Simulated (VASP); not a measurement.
# CdS (P1) in VASP: electric field gradients with LDA

Aim: the electric field gradients of CdS with LDA.

Program: VASP 6.6.1. These are calculated values, not measurements. Logs are shortened: lines on timing, memory, paths and dates and some standing lists are left out, and cuts for length are marked.

**1. The cell of the first run**

The typed cell holds 4 atoms: a = 4.135 Å, b = 4.153 Å, c = 6.749 Å, α = 90.21°, β = 90.57°, γ = 120.43°.

**2. Electric field gradients, LDA (equal xy, yz and zx shear strains of -1 %)**

INCAR reads:

```
  PREC = Accurate
  ENCUT = 400
  EDIFF = 1E-8
  ISMEAR = -1
  SIGMA = 0.02
  LREAL = False
  LASPH = True
  NELM = 120
  ALGO = Normal
  ISIF = 2
  LWAVE = False
  LCHARG = False
  LEFG = True
  NBANDS = 26
  GGA_COMPAT = False
```

KPOINTS reads:

```
regular mesh
0
Gamma
  8 8 4
```

POSCAR reads:

```
CdS
1.0
    4.1347992034     -0.0206739960     -0.0206739960
   -2.0853038074      3.5911781477     -0.0075672077
   -0.0337450000     -0.0337450000      6.7490000000
Cd S
2 2
Direct
    0.3333333333      0.6666666667      0.0000000000
    0.6666666667      0.3333333333      0.5000000000
    0.3333333333      0.6666666667      0.3850000000
    0.6666666667      0.3333333333      0.8850000000
```

Potentials or basis: VASP PAW LDA potentials, release 64 (Cd, S).

Run with:

```sh
cat potpaw_LDA.64/Cd/POTCAR potpaw_LDA.64/S/POTCAR > POTCAR
mpirun -np 1 vasp_std > vasp.out
```

OUTCAR:

```text
PREC = Accurate
   ENCUT = 400
   EDIFF = 1E-8
   ISMEAR = -1
   LREAL = False
   LASPH = True
   NELM = 120
   ISIF = 2

 ion  position               nearest neighbor table
   1  0.333  0.667  0.000-   4 2.49   4 2.52   4 2.52   3 2.60
   2  0.667  0.333  0.500-   3 2.50   3 2.51   3 2.52   4 2.60
   3  0.333  0.667  0.385-   2 2.50   2 2.51   2 2.52   1 2.60
   4  0.667  0.333  0.885-   1 2.49   1 2.52   1 2.52   2 2.60

  LATTYP: Found a triclinic cell.
 ALAT       =     4.1170048386
 B/A-ratio  =     1.0043472705
 C/A-ratio  =     1.6393395168
 COS(alpha) =     0.0099745013
 COS(beta)  =     0.0136846555
 COS(gamma) =     0.4934979113

  Lattice vectors:

 A1 = (   2.0494953960,   3.5705041517,  -0.0282412037)
 A2 = (   4.1347992034,  -0.0206739960,  -0.0206739960)
 A3 = (   0.0337450000,   0.0337450000,  -6.7490000000)

Analysis of symmetry for initial positions (statically):
=====================================================================
 Subroutine PRICEL returns:
 Original cell was already a primitive cell.

 Routine SETGRP: Setting up the symmetry group for a
 triclinic supercell.

 Subroutine GETGRP returns: Found  1 space group operations
 (whereof  1 operations were pure point group operations)
 out of a pool of  2 trial point group operations.

The static configuration has the point symmetry C_1 .

Analysis of symmetry for dynamics (positions and initial velocities):
=====================================================================
 Subroutine PRICEL returns:
 Original cell was already a primitive cell.

 Routine SETGRP: Setting up the symmetry group for a
 triclinic supercell.

 Subroutine GETGRP returns: Found  1 space group operations
 (whereof  1 operations were pure point group operations)
 out of a pool of  2 trial point group operations.

The dynamic configuration has the point symmetry C_1 .

 Subroutine INISYM returns: Found  1 space group operations
 (whereof  1 operations are pure point group operations),
 and found     1 'primitive' translations

----------------------------------------------------------------------------------------

                                     Primitive cell

  volume of cell :      99.9186

  direct lattice vectors                    reciprocal lattice vectors
     4.134799203 -0.020673996 -0.020673996     0.242563570  0.140854400  0.001917090
    -2.085303807  3.591178148 -0.007567208     0.001403407  0.279278028  0.001403407
    -0.033745000 -0.033745000  6.749000000     0.000744611  0.000744611  0.148177545

  length of vectors
     4.134902572  4.152723169  6.749168723     0.280500843  0.279285080  0.148181287

  position of ions in fractional coordinates (direct lattice)
     0.333333333  0.666666667  0.000000000
     0.666666667  0.333333333  0.500000000
     0.333333333  0.666666667  0.385000000
     0.666666667  0.333333333  0.885000000

  ion indices of the primitive-cell ions
   primitive index   ion index
                 1           1
                 2           2
                 3           3
                 4           4

----------------------------------------------------------------------------------------

 KPOINTS: regular mesh

Automatic generation of k-mesh.
 Grid dimensions read from file:
 generate k-points for:    8    8    4

 Generating k-lattice:

  Cartesian coordinates                     Fractional coordinates (reciprocal lattice)
     0.030320446  0.017606800  0.000239636     0.125000000 -0.000000000  0.000000000
     0.000175426  0.034909753  0.000175426     0.000000000  0.125000000  0.000000000
     0.000186153  0.000186153  0.037044386     0.000000000  0.000000000  0.250000000

  Length of vectors
     0.035062605  0.034910635  0.037045322

  Shift w.r.t. Gamma in fractional coordinates (k-lattice)
     0.000000000  0.000000000  0.000000000

 Subroutine IBZKPT returns following result:
 ===========================================

 Found    132 irreducible k-points:

 Following reciprocal coordinates:
            Coordinates               Weight
  0.000000  0.000000  0.000000      1.000000
  0.125000  0.000000 -0.000000      2.000000
  0.250000  0.000000 -0.000000      2.000000
  0.375000  0.000000 -0.000000      2.000000
  0.500000  0.000000 -0.000000      1.000000
  0.000000  0.125000  0.000000      2.000000
[... 16 lines left out ...]
  0.125000  0.375000  0.000000      2.000000
  0.250000  0.375000  0.000000      2.000000
 [... further k-points ...]
   k-points           NKPTS =    132   k-points in BZ     NKDIM =    132   number of bands    NBANDS=     26
   number of dos      NEDOS =    301   number of ions     NIONS =      4
   total plane-waves  NPLWV =  37632
   dimension x,y,z NGX =    28 NGY =   28 NGZ =   48
   dimension x,y,z NGXF=    56 NGYF=   56 NGZF=   96
   ions per type =               2   2
   NGX,Y,Z   is equivalent  to a cutoff of  11.26, 11.21, 11.82 a.u.
   NGXF,Y,Z  is equivalent  to a cutoff of  22.52, 22.42, 23.65 a.u.
 SYSTEM =  unknown system
   PREC   = accura    normal or accurate (medium, high low for compatibility)
   ISTART =      0    job   : 0-new  1-cont  2-samecut
   ICHARG =      2    charge: 1-file 2-atom 10-const
   ISPIN  =      1    spin polarized calculation?
   LNONCOLLINEAR =      F non collinear calculations
   LSORBIT =      F    spin-orbit coupling
   LASPH  =      T    aspherical Exc in radial PAW
   ENCUT  =  400.0 eV  29.40 Ry    5.42 a.u.   6.74  6.77 11.01*2*pi/ulx,y,z
   NELM   =    120;   NELMIN=  2; NELMDL= -5     # of ELM steps
   EDIFF  = 0.1E-07   stopping-criterion for ELM
   LREAL  =      F    real-space projection
   EDIFFG = 0.1E-06   stopping-criterion for IOM
   NSW    =      0    number of steps for IOM
   IBRION =     -1    ionic relax: 0-MD 1-quasi-New 2-CG
   NFREE  =      0    steps in history (QN), initial steepest desc. (CG)
   ISIF   =      2    stress and relaxation
   ISYM   =      2    0-nonsym 1-usesym 2-fastsym
   POTIM  = 0.5000    time-step for ionic-motion
   TEBEG  =    0.0;   TEEND  =   0.0 temperature during run
   PSTRESS=    0.0 pullay stress
   NELECT =      36.0000    total number of electrons
   NUPDOWN=      -1.0000    fix difference up-down
   EMIN   =  10.00;   EMAX   =-10.00  energy-range for DOS
   EFERMI =   0.00;   METHOD = LEGACY
   ISMEAR =    -1;   SIGMA  =   0.02  broadening in eV -4-tet -1-fermi 0-gaus
   EFERMI_NEDOS =   21; number of points for ismear=-14 and -15
   IALGO  =     38    algorithm
   IMIX   =      4    mixing-type and parameters
     AMIX     =   0.40;   BMIX     =  1.00
     AMIX_MAG =   1.60;   BMIX_MAG =  1.00
  volume/ion in A,a.u.               =      24.98       168.57
  Fermi-wavevector in a.u.,A,eV,Ry     =   1.164913  2.201367 18.463418  1.357023
  Thomas-Fermi vector in A             =   2.301445
   LORBIT       =      0    0 simple, 1 ext, 2 COOP (PROOUT), +10 PAW based schemes
   GGA     = CA    functional components
   LHFCALC =     F    Hartree Fock is set to
   AEXX    =    0.0000 exact exchange contribution
   IVDW    =     0    specifies the selected vdW correction
   LEPSILON=     F    determine dielectric tensor
   LRPA    =     F    only Hartree local field effects (RPA)
 non-spin polarized calculation
  energy-cutoff  :      400.00
  volume of cell :       99.92
 maximum number of plane-waves:      1827
   NGX = 13   NGY = 13   NGZ = 23

 number of electron      36.0000027 magnetization

 Free energy of the ion-electron system (eV)
  ---------------------------------------------------
  ext. energy  EPLUGINS =         0.00000000
  ---------------------------------------------------
  free energy    TOTEN  =       -14.76727643 eV

  energy without entropy =      -14.76727643  energy(sigma->0) =      -14.76727643

 E-fermi :   1.4504     XC(G=0):  -9.5480

 val. band max:        1.0813688691   @ k =   0.0000   0.0000   0.0000
 cond. band min:       2.0289162670   @ k =   0.0000   0.0000   0.0000
 fundamental gap:      0.9475473979
 Fermi energy:         1.4503851454

 k-point     1 :       0.0000    0.0000    0.0000
  band No.  band energies     occupation
      1     -11.2580      2.00000
      2     -10.8304      2.00000
      3      -6.6919      2.00000
      4      -6.6866      2.00000
      5      -6.6243      2.00000
      6      -6.6198      2.00000
[... 18 lines left out ...]
     25       8.4152      0.00000
     26       8.5503      0.00000

 k-point     2 :       0.1250    0.0000   -0.0000
  band No.  band energies     occupation
      1     -11.1995      2.00000
      2     -10.8027      2.00000
      3      -6.6626      2.00000
      4      -6.6587      2.00000
      5      -6.5943      2.00000
      6      -6.5869      2.00000
[... 18 lines left out ...]
     25       8.3620      0.00000
     26       8.7544      0.00000

 k-point     3 :       0.2500    0.0000   -0.0000
  band No.  band energies     occupation
      1     -11.0524      2.00000
      2     -10.7411      2.00000
      3      -6.6005      2.00000
      4      -6.5908      2.00000
      5      -6.5001      2.00000
      6      -6.4956      2.00000
[... 18 lines left out ...]
     25       8.8306      0.00000
     26       9.4532      0.00000

 k-point     4 :       0.3750    0.0000   -0.0000
  band No.  band energies     occupation
      1     -10.8914      2.00000
      2     -10.6932      2.00000
      3      -6.5575      2.00000
      4      -6.5553      2.00000
      5      -6.4143      2.00000
      6      -6.3921      2.00000
[... 18 lines left out ...]
     25       9.2972      0.00000
     26      10.0768      0.00000
[... 496 lines left out ...]
      1     -10.8954      2.00000
      2     -10.6945      2.00000
      3      -6.5629      2.00000
      4      -6.5600      2.00000
      5      -6.4217      2.00000
      6      -6.3873      2.00000
[... 18 lines left out ...]
     25       9.2799      0.00000
     26      10.0376      0.00000

 k-point    23 :       0.1250    0.3750    0.0000
  band No.  band energies     occupation
      1     -10.8192      2.00000
      2     -10.6856      2.00000
      3      -6.5675      2.00000
      4      -6.5214      2.00000
      5      -6.3984      2.00000
      6      -6.3494      2.00000
[... 18 lines left out ...]
     25       9.6550      0.00000
     26       9.9925      0.00000

 k-point    24 :       0.2500    0.3750    0.0000
  band No.  band energies     occupation
      1     -10.7518      2.00000
      2     -10.6966      2.00000
      3      -6.5848      2.00000
      4      -6.4454      2.00000
      5      -6.3864      2.00000
      6      -6.3608      2.00000
[... 18 lines left out ...]
     25       9.7828      0.00000
     26       9.9268      0.00000

 [... further k-points ...]

------------------------ aborting loop because EDIFF is reached ----------------------------------------

  FORCE on cell =-STRESS in cart. coord.  units (eV):
  Direction    XX          YY          ZZ          XY          YZ          ZX
  --------------------------------------------------------------------------------------
  -------------------------------------------------------------------------------------
  Total       -1.2609622     -1.2643323     -2.4552247      0.2666732      0.1558901      0.1558972
  in kB      -20.2193145    -20.2733535    -39.3691102      4.2760592      2.4996717      2.4997856
  external PRESSURE =     -26.6205927 kB  Pullay stress =       0.0000000 kB

 VOLUME and BASIS-vectors are now :
 -----------------------------------------------------------------------------
  energy-cutoff  :      400.00
  volume of cell :       99.92
      direct lattice vectors                 reciprocal lattice vectors
     4.134799203 -0.020673996 -0.020673996     0.242563570  0.140854400  0.001917090
    -2.085303807  3.591178148 -0.007567208     0.001403407  0.279278028  0.001403407
    -0.033745000 -0.033745000  6.749000000     0.000744611  0.000744611  0.148177545

 POSITION                                       TOTAL-FORCE (eV/Angst)
 -----------------------------------------------------------------------------------
     -0.01194      2.38723     -0.01194         0.096767      0.039377      0.249214
      2.04456      1.16640      3.35819        -0.019869      0.037404      0.247536
     -0.02493      2.37424      2.58643         0.031610     -0.037424     -0.247141
      2.03157      1.15341      5.95656        -0.108508     -0.039356     -0.249610
 -----------------------------------------------------------------------------------
    total drift:                                0.000061      0.000061     -0.000348

  FREE ENERGIE OF THE ION-ELECTRON SYSTEM (eV)
  ---------------------------------------------------
  free  energy   TOTEN  =       -14.7672764278 eV

  energy  without entropy=      -14.7672764277  energy(sigma->0) =      -14.76727643

 Electric field gradients (V/A^2)
---------------------------------------------------------------------
 ion       V_xx      V_yy      V_zz      V_xy      V_xz      V_yz
---------------------------------------------------------------------
   1     -21.652   -14.197    35.850    -6.876    -3.646    -0.033
   2     -14.194   -21.576    35.770     0.542     3.619     0.009
   3       3.271     3.786    -7.057    -1.695    -2.156    -1.495
   4       3.811     3.226    -7.037    -1.145    -0.838    -1.498
---------------------------------------------------------------------

 Electric field gradients after diagonalization (V/A^2)
 (convention: |V_zz| > |V_xx| > |V_yy|)
----------------------------------------------------------------------
 ion       V_xx      V_yy      V_zz     asymmetry (V_yy - V_xx)/ V_zz
----------------------------------------------------------------------
   1     -25.908   -10.176    36.083       0.436
   2     -21.617   -14.414    36.030       0.200
   3       5.250     2.523    -7.773       0.351
   4       4.706     2.634    -7.340       0.282
----------------------------------------------------------------------

           NMR quadrupolar parameters

 Cq : quadrupolar parameter    Cq=e*Q*V_zz/h
 eta: asymmetry parameters     (V_yy - V_xx)/ V_zz
 Q  : nuclear electric quadrupole moment in mb (millibarn)
----------------------------------------------------------------------
 ion       Cq(MHz)       eta       Q (mb)
----------------------------------------------------------------------
   1       0.087       0.436       1.000
   2       0.087       0.200       1.000
   3      -0.019       0.351       1.000
   4      -0.018       0.282       1.000
----------------------------------------------------------------------
```

It took 7.1 min on 1 thread of Oxide Virtual Turin-like, shared host; peak memory 0.26 GiB.

What came out:

```yaml
Free_energy: -14.7673 eV
Pressure: -2.7 GPa
Largest_force: 0.275 eV/Å
Band_gap_on_the_k_mesh: 0.95 eV
Largest_electric_field_gradient_by_atom: Cd +36.1, +36.0; S -7.8, -7.3 V/Å²
```

Forces on the atoms (eV/Å):
```
Cd   0.097  0.039  0.249
Cd  -0.020  0.037  0.248
S    0.032 -0.037 -0.247
S   -0.109 -0.039 -0.250
```

Levels at points of the mesh, in eV from the valence-band top:
| k point | band 15 | band 16 | band 17 | band 18 | band 19 | band 20 | band 21 | band 22 |
| --- | --- | --- | --- | --- | --- | --- | --- | --- |
| (0.00, 0.00, 0.00) | -0.72 | -0.07 | -0.04 | 0.00 | 0.95 | 2.47 | 6.24 | 6.32 |
| (0.50, 0.00, 0.00) | -2.62 | -1.96 | -1.28 | -0.90 | 3.48 | 3.57 | 4.89 | 6.19 |
| (0.00, 0.50, 0.00) | -2.64 | -1.92 | -1.27 | -0.87 | 3.50 | 3.63 | 4.89 | 6.17 |
| (0.50, 0.50, 0.00) | -2.65 | -1.89 | -1.27 | -0.84 | 3.53 | 3.68 | 4.88 | 6.15 |
| (0.00, 0.00, 0.50) | -0.42 | -0.40 | -0.38 | -0.37 | 2.58 | 2.58 | 5.90 | 5.90 |
| (0.50, 0.00, 0.50) | -1.46 | -1.46 | -1.36 | -1.28 | 3.22 | 3.26 | 5.03 | 5.14 |
| (0.00, 0.50, 0.50) | -1.43 | -1.42 | -1.35 | -1.29 | 3.25 | 3.28 | 5.06 | 5.14 |
| (0.50, 0.50, 0.50) | -1.39 | -1.39 | -1.34 | -1.32 | 3.28 | 3.29 | 5.10 | 5.12 |

Electric field gradients, principal values (V/Å²):
```csv
atom,least,middle,greatest (by size)
1 Cd,-10.176,-25.908,36.083
2 Cd,-14.414,-21.617,36.030
3 S,2.523,5.250,-7.773
4 S,2.634,4.706,-7.340
```

Caveat: the cell differs from its parent crystal (equal xy, yz and zx shear strains of -1 %); without QUAD_EFG the Cq values of the log hold for a quadrupole moment of 1 mb, not for the nuclei.
